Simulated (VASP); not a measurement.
Write the native input for VASP 6.6.1 that does the following.

| Item | Value |
| --- | --- |
| Task | single point |
| Functional | PBEsol |
| Potentials or basis | VASP PAW PBE potentials, release 64 (Co, Si) |
| Cutoff | 520 eV |
| k mesh | 14 × 14 × 14 |
| Occupations | gaussian, width 0.1 eV |
| Spin | no spin polarisation |
| Dipole correction | no |
| Further INCAR settings | ALGO = Normal; EDIFF = 1e-06; NBANDS = 16 |

The structure of CoSi2 lies in POSCAR:

```
CoSi2
1.0
    0.0000000000      2.6516187007      2.6516187007
    2.6516187007      0.0000000000      2.6516187007
    2.6516187007      2.6516187007      0.0000000000
Co Si
1 2
Direct
    0.0000000000      0.0000000000      0.0000000000
    0.2500000000      0.2500000000      0.2500000000
    0.7500000000      0.7500000000      0.7500000000
```

One way to write it, as run:

INCAR

```
SYSTEM = CoSi2
PREC     = Accurate       ! precision mode
ENCUT    = 520            ! plane-wave cutoff, eV
EDIFF    = 1E-6           ! SCF threshold, eV
ISMEAR   = 0              ! smearing method
SIGMA    = 0.1            ! smearing width, eV
LREAL    = .FALSE.        ! projectors in reciprocal space
LASPH    = .TRUE.         ! aspherical terms in the spheres
NELM     = 100            ! most SCF steps
ALGO     = Normal         ! electronic algorithm
ISIF     = 2              ! what is computed and relaxed
LWAVE    = .FALSE.        ! write WAVECAR
LCHARG   = .FALSE.        ! write CHGCAR
GGA      = PS             ! functional
NBANDS   = 16             ! bands
```

KPOINTS

```
Automatic mesh
0
G
  14 14 14
  0 0 0
```

Potentials or basis: VASP PAW PBE potentials, release 64 (Co, Si).

Launch:

```bash
$ cat potpaw_PBE.64/Co/POTCAR potpaw_PBE.64/Si/POTCAR > POTCAR
$ mpirun -np 1 vasp_std > vasp.out
```

It gave:

```json
{
 "Pressure": "1.1 GPa",
 "Band gap on the k mesh": "zero (an odd number of electrons rules out a gap without spin polarisation)"
}
```

Caveat: the PAW data sets were made with another functional, which shifts forces and pressure a little; the run has no spin polarisation.

Run time: 45 s on 1 thread of Intel(R) Xeon(R) Platinum 8488C (Sapphire Rapids), on a shared host, peak memory 0.19 GiB.
